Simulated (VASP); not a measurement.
A run of VASP 6.6.1:

File POSCAR:

```
NaCl
1.0
   11.2000000000      0.0000000000      0.0000000000
    0.0000000000     11.2000000000      0.0000000000
    0.0000000000      0.0000000000     11.2000000000
Cl Na
32 32
Direct
    0.2500000000      0.0000000000      0.0000000000
    0.2500000000      0.0000000000      0.5000000000
    0.2500000000      0.5000000000      0.0000000000
    0.2500000000      0.5000000000      0.5000000000
    0.7500000000      0.0000000000      0.0000000000
    0.7500000000      0.0000000000      0.5000000000
    0.7500000000      0.5000000000      0.0000000000
    0.7500000000      0.5000000000      0.5000000000
    0.0000000000      0.2500000000      0.0000000000
    0.0000000000      0.2500000000      0.5000000000
    0.0000000000      0.7500000000      0.0000000000
    0.0000000000      0.7500000000      0.5000000000
    0.5000000000      0.2500000000      0.0000000000
    0.5000000000      0.2500000000      0.5000000000
    0.5000000000      0.7500000000      0.0000000000
    0.5000000000      0.7500000000      0.5000000000
    0.0000000000      0.0000000000      0.2500000000
    0.0000000000      0.0000000000      0.7500000000
    0.0000000000      0.5000000000      0.2500000000
    0.0000000000      0.5000000000      0.7500000000
    0.5000000000      0.0000000000      0.2500000000
    0.5000000000      0.0000000000      0.7500000000
    0.5000000000      0.5000000000      0.2500000000
    0.5000000000      0.5000000000      0.7500000000
    0.2500000000      0.2500000000      0.2500000000
    0.2500000000      0.2500000000      0.7500000000
    0.2500000000      0.7500000000      0.2500000000
    0.2500000000      0.7500000000      0.7500000000
    0.7500000000      0.2500000000      0.2500000000
    0.7500000000      0.2500000000      0.7500000000
    0.7500000000      0.7500000000      0.2500000000
    0.7500000000      0.7500000000      0.7500000000
    0.0000000000      0.0000000000      0.0000000000
    0.0000000000      0.0000000000      0.5000000000
    0.0000000000      0.5000000000      0.0000000000
    0.0000000000      0.5000000000      0.5000000000
    0.5000000000      0.0000000000      0.0000000000
    0.5000000000      0.0000000000      0.5000000000
    0.5000000000      0.5000000000      0.0000000000
    0.5000000000      0.5000000000      0.5000000000
    0.2500000000      0.2500000000      0.0000000000
    0.2500000000      0.2500000000      0.5000000000
    0.2500000000      0.7500000000      0.0000000000
    0.2500000000      0.7500000000      0.5000000000
    0.7500000000      0.2500000000      0.0000000000
    0.7500000000      0.2500000000      0.5000000000
    0.7500000000      0.7500000000      0.0000000000
    0.7500000000      0.7500000000      0.5000000000
    0.2500000000      0.0000000000      0.2500000000
    0.2500000000      0.0000000000      0.7500000000
    0.2500000000      0.5000000000      0.2500000000
    0.2500000000      0.5000000000      0.7500000000
    0.7500000000      0.0000000000      0.2500000000
    0.7500000000      0.0000000000      0.7500000000
    0.7500000000      0.5000000000      0.2500000000
    0.7500000000      0.5000000000      0.7500000000
    0.0000000000      0.2500000000      0.2500000000
    0.0000000000      0.2500000000      0.7500000000
    0.0000000000      0.7500000000      0.2500000000
    0.0000000000      0.7500000000      0.7500000000
    0.5000000000      0.2500000000      0.2500000000
    0.5000000000      0.2500000000      0.7500000000
    0.5000000000      0.7500000000      0.2500000000
    0.5000000000      0.7500000000      0.7500000000
```

INCAR.step1

```
PREC = Accurate
ENCUT = 520
ISMEAR = -1
SIGMA = 0.05
LREAL = Auto
LASPH = T
NELM = 100
NBANDS = 262
GGA = PE
ALGO = Normal
EDIFF = 1E-4
LWAVE = T
LCHARG = F
```

Contents of INCAR.step2:

```
PREC = Accurate
ENCUT = 520
EDIFF = 1E-7
ISMEAR = -1
SIGMA = 0.05
LREAL = Auto
LASPH = T
NELM = 100
ALGO = Normal
ISIF = 2
LWAVE = F
LCHARG = T
METAGGA = R2SCAN
LMIXTAU = T
LELF = T
LVHAR = T
NBANDS = 262
ISTART = 1
```

The input KPOINTS:

```
regular mesh
0
Gamma
  1 1 1
```

Potentials or basis: VASP PAW PBE potentials, release 64 (Cl, Na_pv).

Command:

```sh
$ cat potpaw_PBE.64/Cl/POTCAR potpaw_PBE.64/Na_pv/POTCAR > POTCAR
$ cp INCAR.step1 INCAR
$ mpirun -np 1 vasp_gam > vasp.out
$ cp INCAR.step2 INCAR
$ mpirun -np 1 vasp_gam > vasp.out
```

Hardware: 1 thread of Intel Xeon 8259CL (shared host).

Q: How long does it take, and how much memory?

A: It took 65 min on 1 thread of Intel Xeon 8259CL (shared host), peak memory 1.3 GiB. Counts: k points 1.
